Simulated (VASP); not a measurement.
Write the native input for VASP 6.6.1 that does the following.

```yaml
Task: single point
Functional: PBE
Potentials_or_basis: VASP PAW PBE potentials, release 64 (La)
Cutoff: 500 eV
k_mesh: 13 × 13 × 13
Occupations: fermi-dirac, width 0.08 eV
Spin: no spin polarisation
Dipole_correction: no
Further_INCAR_settings: ALGO = Normal; EDIFF = 1e-06; NBANDS = 12
```

The structure of La lies in POSCAR:

```
La
1.0
   -1.7834271145      1.7834271145      1.7834271145
    1.7834271145     -1.7834271145      1.7834271145
    1.7834271145      1.7834271145     -1.7834271145
La
1
Direct
    0.0000000000      0.0000000000      0.0000000000
```

This isn't the form of La at room conditions, which is double hcp.

One way to write it, as run:

INCAR

```
ALGO     = Normal         # electronic algorithm
EDIFF    = 1E-6           # SCF threshold, eV
ENCUT    = 500            # plane-wave cutoff, eV
GGA      = PE             # functional
GGA_COMPAT= F            
ISIF     = 2              # what is computed and relaxed
ISMEAR   = -1             # smearing method
LASPH    = T              # aspherical terms in the spheres
LCHARG   = F              # write CHGCAR
LMAXMIX  = 6              # l up to which the mixer works
LREAL    = F              # projectors in reciprocal space
LWAVE    = F              # write WAVECAR
NBANDS   = 12             # bands
NELM     = 200            # most SCF steps
PREC     = Accurate       # precision mode
SIGMA    = 0.08           # smearing width, eV
```

KPOINTS

```
k-points
0
Gamma
  13 13 13
```

Potentials or basis: VASP PAW PBE potentials, release 64 (La).

Launch:

```sh
$ cat potpaw_PBE.64/La/POTCAR > POTCAR
$ mpirun -np 1 vasp_std > vasp.out
```

It gave:

```yaml
Pressure: 27.1 GPa
Band_gap_on_the_k_mesh: zero (an odd number of electrons rules out a gap without spin polarisation)
```

Caveat: the cell stands under pressure; spin-orbit coupling is left out, which moves the levels of the heavy elements.

It took 30 s on 1 thread of AMD EPYC 7R43 64-Core Processor (Zen 3), with other jobs on the host, peak memory 0.13 GiB.
